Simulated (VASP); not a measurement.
# PtICl (P6_3mc) in VASP: single point with PBE

Aim: the single point of PtICl with PBE.

Everything below comes from runs of VASP 6.6.1. Logs are shortened: lines on timing, memory, paths and dates and some standing lists are left out, and cuts for length are marked.

## (1) The cell of the first run

The structure is hexagonal, space group P6_3mc (No. 186). Conventional cell: a = 5.427 Å, b = 5.427 Å, c = 9.814 Å, α = 90.00°, β = 90.00°, γ = 120.00°. Pt (site symmetry 3m) has 2 I at 2.45 to 2.46 Å within 3.2 Å. Within 3.2 Å of I (site symmetry 3m) lie 2 Pt at 2.45 to 2.46 Å and 3 Cl at 3.14 Å. Cl (site symmetry 3m) has 3 I at 3.14 Å and 6 Pt at 3.91 to 4.05 Å within 4.1 Å.

The cell was generated, and may not be a known phase.

## (2) Single point, PBE

INCAR reads:

```
PREC = Accurate
ENCUT = 500
EDIFF = 1E-6
ISMEAR = 0
SIGMA = 0.15
LREAL = F
LASPH = T
NELM = 120
ALGO = Normal
ISIF = 2
LWAVE = F
LCHARG = T
GGA = PE
LELF = T
LVHAR = T
NBANDS = 33
GGA_COMPAT = F
```

KPOINTS reads:

```
regular mesh
0
Gamma
  3 3 2
```

POSCAR reads:

```
PtICl
1.0
    5.4266858536      0.0000000033      0.0000000000
   -2.7133429296      4.6996478060      0.0000000000
    0.0000000000      0.0000000000      9.8142326403
Pt I Cl
2 2 2
Direct
    0.0000000000      0.0000000000      0.1765844024
    0.0000000000      0.0000000000      0.6765844024
    0.0000000000      0.0000000000      0.4261550847
    0.0000000000      0.0000000000      0.9261550847
    0.3333333333      0.6666666667      0.9387638929
    0.6666666667      0.3333333333      0.4387638929
```

Potentials or basis: VASP PAW PBE potentials, release 64 (Pt, I, Cl).

Started as:

```
cat potpaw_PBE.64/Pt/POTCAR potpaw_PBE.64/I/POTCAR potpaw_PBE.64/Cl/POTCAR > POTCAR
mpirun -np 1 vasp_std > vasp.out
```

OUTCAR:

```text
PREC = Accurate
   ENCUT = 500
   EDIFF = 1E-6
   ISMEAR = 0
   LREAL = F
   LASPH = T
   NELM = 120
   ISIF = 2
   GGA = PE

 ion  position               nearest neighbor table
   1  0.000  0.000  0.177-   3 2.45   4 2.46
   2  0.000  0.000  0.677-   4 2.45   3 2.46
   3  0.000  0.000  0.426-   1 2.45   2 2.46
   4  0.000  0.000  0.926-   2 2.45   1 2.46
   5  0.333  0.667  0.939-
   6  0.667  0.333  0.439-

  LATTYP: Found a hexagonal cell.
 ALAT       =     5.4266858536
 C/A-ratio  =     1.8085131340

  Lattice vectors:

 A1 = (   5.4266858536,   0.0000000033,   0.0000000000)
 A2 = (  -2.7133429296,   4.6996478060,   0.0000000000)
 A3 = (   0.0000000000,   0.0000000000,   9.8142326403)

Analysis of symmetry for initial positions (statically):
=====================================================================
 Subroutine PRICEL returns:
 Original cell was already a primitive cell.

 Routine SETGRP: Setting up the symmetry group for a
 hexagonal supercell.

 Subroutine GETGRP returns: Found 12 space group operations
 (whereof  6 operations were pure point group operations)
 out of a pool of 24 trial point group operations.

The static configuration has the point symmetry C_3v.
 The point group associated with its full space group is C_6v.

Analysis of symmetry for dynamics (positions and initial velocities):
=====================================================================
 Subroutine PRICEL returns:
 Original cell was already a primitive cell.

 Routine SETGRP: Setting up the symmetry group for a
 hexagonal supercell.

 Subroutine GETGRP returns: Found 12 space group operations
 (whereof  6 operations were pure point group operations)
 out of a pool of 24 trial point group operations.

The dynamic configuration has the point symmetry C_3v.
 The point group associated with its full space group is C_6v.

 Subroutine INISYM returns: Found 12 space group operations
 (whereof  6 operations are pure point group operations),
 and found     1 'primitive' translations

----------------------------------------------------------------------------------------

                                     Primitive cell

  volume of cell :     250.2974

  direct lattice vectors                    reciprocal lattice vectors
     5.426685854  0.000000003  0.000000000     0.184274533  0.106390951  0.000000000
    -2.713342930  4.699647806  0.000000000    -0.000000000  0.212781902  0.000000000
     0.000000000  0.000000000  9.814232640     0.000000000  0.000000000  0.101892836

  length of vectors
     5.426685854  5.426685854  9.814232640     0.212781902  0.212781902  0.101892836

  position of ions in fractional coordinates (direct lattice)
     0.000000000  0.000000000  0.176584402
     0.000000000  0.000000000  0.676584402
     0.000000000  0.000000000  0.426155085
     0.000000000  0.000000000  0.926155085
     0.333333333  0.666666667  0.938763893
     0.666666667  0.333333333  0.438763893

  ion indices of the primitive-cell ions
   primitive index   ion index
                 1           1
                 2           2
                 3           3
                 4           4
                 5           5
                 6           6

----------------------------------------------------------------------------------------

 KPOINTS: regular mesh

Automatic generation of k-mesh.
 Grid dimensions read from file:
 generate k-points for:    3    3    2

 Generating k-lattice:

  Cartesian coordinates                     Fractional coordinates (reciprocal lattice)
     0.061424844  0.035463650  0.000000000     0.333333333 -0.000000000  0.000000000
    -0.000000000  0.070927301  0.000000000     0.000000000  0.333333333  0.000000000
     0.000000000  0.000000000  0.050946418     0.000000000  0.000000000  0.500000000

  Length of vectors
     0.070927301  0.070927301  0.050946418

  Shift w.r.t. Gamma in fractional coordinates (k-lattice)
     0.000000000  0.000000000  0.000000000

 Subroutine IBZKPT returns following result:
 ===========================================

 Found      6 irreducible k-points:

 Following reciprocal coordinates:
            Coordinates               Weight
  0.000000  0.000000  0.000000      1.000000
  0.333333 -0.000000  0.000000      6.000000
  0.333333  0.333333  0.000000      2.000000
  0.000000  0.000000  0.500000      1.000000
  0.333333 -0.000000  0.500000      6.000000
  0.333333  0.333333  0.500000      2.000000
   k-points           NKPTS =      6   k-points in BZ     NKDIM =      6   number of bands    NBANDS=     33
   number of dos      NEDOS =    301   number of ions     NIONS =      6
   total plane-waves  NPLWV = 115200
   dimension x,y,z NGX =    40 NGY =   40 NGZ =   72
   dimension x,y,z NGXF=    80 NGYF=   80 NGZF=  144
   ions per type =               2   2   2
   NGX,Y,Z   is equivalent  to a cutoff of  12.25, 12.25, 12.20 a.u.
   NGXF,Y,Z  is equivalent  to a cutoff of  24.51, 24.51, 24.39 a.u.
 SYSTEM =  unknown system
   PREC   = accura    normal or accurate (medium, high low for compatibility)
   ISTART =      0    job   : 0-new  1-cont  2-samecut
   ICHARG =      2    charge: 1-file 2-atom 10-const
   ISPIN  =      1    spin polarized calculation?
   LNONCOLLINEAR =      F non collinear calculations
   LSORBIT =      F    spin-orbit coupling
   LASPH  =      T    aspherical Exc in radial PAW
   ENCUT  =  500.0 eV  36.75 Ry    6.06 a.u.   9.89  9.89 17.89*2*pi/ulx,y,z
   NELM   =    120;   NELMIN=  2; NELMDL= -5     # of ELM steps
   EDIFF  = 0.1E-05   stopping-criterion for ELM
   LREAL  =      F    real-space projection
   EDIFFG = 0.1E-04   stopping-criterion for IOM
   NSW    =      0    number of steps for IOM
   IBRION =     -1    ionic relax: 0-MD 1-quasi-New 2-CG
   NFREE  =      0    steps in history (QN), initial steepest desc. (CG)
   ISIF   =      2    stress and relaxation
   ISYM   =      2    0-nonsym 1-usesym 2-fastsym
   POTIM  = 0.5000    time-step for ionic-motion
   TEBEG  =    0.0;   TEEND  =   0.0 temperature during run
   PSTRESS=    0.0 pullay stress
   NELECT =      48.0000    total number of electrons
   NUPDOWN=      -1.0000    fix difference up-down
   EMIN   =  10.00;   EMAX   =-10.00  energy-range for DOS
   EFERMI =   0.00;   METHOD = LEGACY
   ISMEAR =     0;   SIGMA  =   0.15  broadening in eV -4-tet -1-fermi 0-gaus
   EFERMI_NEDOS =   21; number of points for ismear=-14 and -15
   IALGO  =     38    algorithm
   IMIX   =      4    mixing-type and parameters
     AMIX     =   0.40;   BMIX     =  1.00
     AMIX_MAG =   1.60;   BMIX_MAG =  1.00
  volume/ion in A,a.u.               =      41.72       281.52
  Fermi-wavevector in a.u.,A,eV,Ry     =   0.944068  1.784029 12.126380  0.891264
  Thomas-Fermi vector in A             =   2.071836
   LORBIT       =      0    0 simple, 1 ext, 2 COOP (PROOUT), +10 PAW based schemes
   GGA     = PE    functional components
   LHFCALC =     F    Hartree Fock is set to
   AEXX    =    0.0000 exact exchange contribution
   IVDW    =     0    specifies the selected vdW correction
   LEPSILON=     F    determine dielectric tensor
   LRPA    =     F    only Hartree local field effects (RPA)
 non-spin polarized calculation
 Gauss-broadening in eV      SIGMA  =   0.15
  energy-cutoff  :      500.00
  volume of cell :      250.30
 maximum number of plane-waves:      6390
 NGX is ok and might be reduce to    40

 number of electron      48.0000001 magnetization

 Free energy of the ion-electron system (eV)
  ---------------------------------------------------
  ext. energy  EPLUGINS =         0.00000000
  ---------------------------------------------------
  free energy    TOTEN  =       -14.29230313 eV

  energy without entropy =      -14.24322367  energy(sigma->0) =      -14.26776340

 E-fermi :   0.1944     XC(G=0):  -7.0977

 val. band max:        0.1228946130   @ k =   0.0000   0.0000   0.0000
 cond. band min:       0.4163334875   @ k =   0.3333  -0.0000   0.5000
 fundamental gap:      0.2934388745
 Fermi energy:         0.1944143501

 k-point     1 :       0.0000    0.0000    0.0000
  band No.  band energies     occupation
      1     -14.0918      2.00000
      2     -13.7930      2.00000
      3     -12.6944      2.00000
      4     -12.3921      2.00000
      5      -6.7972      2.00000
      6      -3.8828      2.00000
[... 25 lines left out ...]
     32       7.6173      0.00000
     33       8.4223      0.00000

 k-point     2 :       0.3333   -0.0000    0.0000
  band No.  band energies     occupation
      1     -13.8653      2.00000
      2     -13.5435      2.00000
      3     -12.9994      2.00000
      4     -12.7319      2.00000
      5      -6.7747      2.00000
      6      -4.0341      2.00000
[... 25 lines left out ...]
     32       7.8056      0.00000
     33       7.8634      0.00000

 k-point     3 :       0.3333    0.3333    0.0000
  band No.  band energies     occupation
      1     -13.6555      2.00000
      2     -13.2468      2.00000
      3     -13.2468      2.00000
      4     -13.0721      2.00000
      5      -6.7632      2.00000
      6      -4.0752      2.00000
[... 25 lines left out ...]
     32       7.4495      0.00000
     33       7.4495      0.00000

 k-point     4 :       0.0000    0.0000    0.5000
  band No.  band energies     occupation
      1     -13.9390      2.00000
      2     -13.9390      2.00000
      3     -12.5751      2.00000
      4     -12.5751      2.00000
      5      -5.4822      2.00000
      6      -5.4822      2.00000
[... 25 lines left out ...]
     32       6.8213      0.00000
     33       6.8213      0.00000

 k-point     5 :       0.3333   -0.0000    0.5000
  band No.  band energies     occupation
      1     -13.6924      2.00000
      2     -13.6924      2.00000
      3     -12.9048      2.00000
      4     -12.9048      2.00000
      5      -5.4595      2.00000
      6      -5.4595      2.00000
[... 25 lines left out ...]
     32       6.3580      0.00000
     33       7.3897      0.00000

 k-point     6 :       0.3333    0.3333    0.5000
  band No.  band energies     occupation
      1     -13.3903      2.00000
      2     -13.3903      2.00000
      3     -13.2467      2.00000
      4     -13.2467      2.00000
      5      -5.4470      2.00000
      6      -5.4470      2.00000
[... 25 lines left out ...]
     32       5.7347      0.00000
     33       7.1279      0.00000

------------------------ aborting loop because EDIFF is reached ----------------------------------------

  FORCE on cell =-STRESS in cart. coord.  units (eV):
  Direction    XX          YY          ZZ          XY          YZ          ZX
  --------------------------------------------------------------------------------------
  -------------------------------------------------------------------------------------
  Total       -0.0291390     -0.0291390     -0.0445971     -0.0000000      0.0000000      0.0000000
  in kB       -0.1865213     -0.1865213     -0.2854701     -0.0000000      0.0000000      0.0000000
  external PRESSURE =      -0.2195042 kB  Pullay stress =       0.0000000 kB

 VOLUME and BASIS-vectors are now :
 -----------------------------------------------------------------------------
  energy-cutoff  :      500.00
  volume of cell :      250.30
      direct lattice vectors                 reciprocal lattice vectors
     5.426685854  0.000000003  0.000000000     0.184274533  0.106390951  0.000000000
    -2.713342930  4.699647806  0.000000000    -0.000000000  0.212781902  0.000000000
     0.000000000  0.000000000  9.814232640     0.000000000  0.000000000  0.101892836

 POSITION                                       TOTAL-FORCE (eV/Angst)
 -----------------------------------------------------------------------------------
      0.00000      0.00000      1.73304        -0.000000     -0.000000      0.015160
      0.00000      0.00000      6.64016        -0.000000     -0.000000      0.015160
      0.00000      0.00000      4.18239        -0.000000      0.000000      0.013730
      0.00000      0.00000      9.08950        -0.000000     -0.000000      0.013730
     -0.00000      3.13310      9.21325         0.000000     -0.000000     -0.028890
      2.71334      1.56655      4.30613        -0.000000     -0.000000     -0.028890
 -----------------------------------------------------------------------------------
    total drift:                               -0.000000     -0.000000     -0.000146

  FREE ENERGIE OF THE ION-ELECTRON SYSTEM (eV)
  ---------------------------------------------------
  free  energy   TOTEN  =       -14.2923031316 eV

  energy  without entropy=      -14.2432236730  energy(sigma->0) =      -14.26776340
```

Wall time 85 s (1 thread of Intel Xeon (Emerald Rapids), shared host); peak memory 0.35 GiB.

Results:

* Free energy: -14.2923 eV
* Pressure: 0.0 GPa
* Largest force: 0.029 eV/Å
* Band gap on the k mesh: zero (bands 24 and 25 overlap by 0.03 eV)

Forces on the atoms (eV/Å):
```
Pt   0.000  0.000  0.015
Pt   0.000  0.000  0.015
I    0.000  0.000  0.014
I    0.000  0.000  0.014
Cl   0.000  0.000 -0.029
Cl   0.000  0.000 -0.029
```

Caveat: the k points lie up to 0.45 Å⁻¹ apart; spin-orbit coupling is left out, which moves the levels of the heavy elements.

The gap in the log of VASP goes by the Fermi energy; the results here count the filled bands.